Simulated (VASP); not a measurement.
Wanted: the native input for a VASP 6.6.1 run.

```
Task                   : single point
Functional             : r2SCAN
Potentials or basis    : VASP PAW PBE potentials, release 64 (Fe, Co)
Cutoff                 : 520 eV
k mesh                 : 5 × 5 × 7
Occupations            : gaussian, width 0.1 eV
Spin                   : collinear spin, ferromagnetic start
Starting moments       : [2.96, 3.16, 3.16, 2.11] μB
Dipole correction      : no
Further INCAR settings : ALGO = Normal; EDIFF = 1e-06; NBANDS = 28
```

The system is Fe3Co.

```
Fe Co
1.0
     4.02358    0.00000    0.00000
     0.00000    4.02358    0.00000
     0.00000    0.00000    2.82771
Fe Co
3 1
Direct
  0.50000 0.50000 0.00000
  0.50000 0.00000 0.50000
  0.00000 0.50000 0.50000
  0.00000 0.00000 0.00000
```

One way to write it, as run:

POSCAR

```
Fe3Co
1.0
    4.0235794450      0.0000000000      0.0000000000
    0.0000000000      4.0235794450      0.0000000000
    0.0000000000      0.0000000000      2.8277051700
Fe Co
3 1
Direct
    0.5000000000      0.5000000000      0.0000000000
    0.5000000000      0.0000000000      0.5000000000
    0.0000000000      0.5000000000      0.5000000000
    0.0000000000      0.0000000000      0.0000000000
```

INCAR.step1

```
ALGO     = Normal         # electronic algorithm
EDIFF    = 1E-4           # SCF threshold, eV
ENCUT    = 520            # plane-wave cutoff, eV
GGA      = PE             # functional
ISMEAR   = 0              # smearing method
ISPIN    = 2              # spin polarisation
LASPH    = T              # aspherical terms in the spheres
LCHARG   = F              # write CHGCAR
LMAXMIX  = 4              # l up to which the mixer works
LREAL    = F              # projectors in reciprocal space
LWAVE    = T              # write WAVECAR
MAGMOM   = 2.96 3.16 3.16 2.11 # initial moments
NBANDS   = 28             # bands
NELM     = 150            # most SCF steps
PREC     = Accurate       # precision mode
SIGMA    = 0.1            # smearing width, eV
```

INCAR.step2

```
ALGO     = Normal         # electronic algorithm
EDIFF    = 1E-6           # SCF threshold, eV
ENCUT    = 520            # plane-wave cutoff, eV
ISIF     = 2              # what is computed and relaxed
ISMEAR   = 0              # smearing method
ISPIN    = 2              # spin polarisation
ISTART   = 1            
LASPH    = T              # aspherical terms in the spheres
LCHARG   = T              # write CHGCAR
LELF     = T              # ELF
LMAXMIX  = 4              # l up to which the mixer works
LMIXTAU  = T            
LORBIT   = 11             # projections on sites
LREAL    = F              # projectors in reciprocal space
LVHAR    = T            
LWAVE    = F              # write WAVECAR
MAGMOM   = 2.96 3.16 3.16 2.11 # initial moments
METAGGA  = R2SCAN         # meta-GGA
NBANDS   = 28             # bands
NELM     = 150            # most SCF steps
PREC     = Accurate       # precision mode
SIGMA    = 0.1            # smearing width, eV
```

KPOINTS

```
k-points
0
Gamma
  5 5 7
```

Potentials or basis: VASP PAW PBE potentials, release 64 (Fe, Co).

Command:

```bash
$ cat potpaw_PBE.64/Fe/POTCAR potpaw_PBE.64/Co/POTCAR > POTCAR
$ cp INCAR.step1 INCAR
$ mpirun -np 1 vasp_std > vasp.out
$ cp INCAR.step2 INCAR
$ mpirun -np 1 vasp_std > vasp.out
```

It gave:

```json
{
  "Pressure": "0.1 GPa",
  "Net moment": "9.78 μB per cell",
  "Site moments": "Fe +2.61, +2.80 (each value once); Co +1.82 μB",
  "Valence electrons inside the program's atomic spheres": "Fe 7.27, 7.21 (each value once); Co 8.28"
}
```

Caveat: the PAW data sets were made with another functional, which shifts forces and pressure a little.

Run time: 6.5 min on 1 thread of Intel Xeon 8259CL (shared host), peak memory 0.18 GiB.
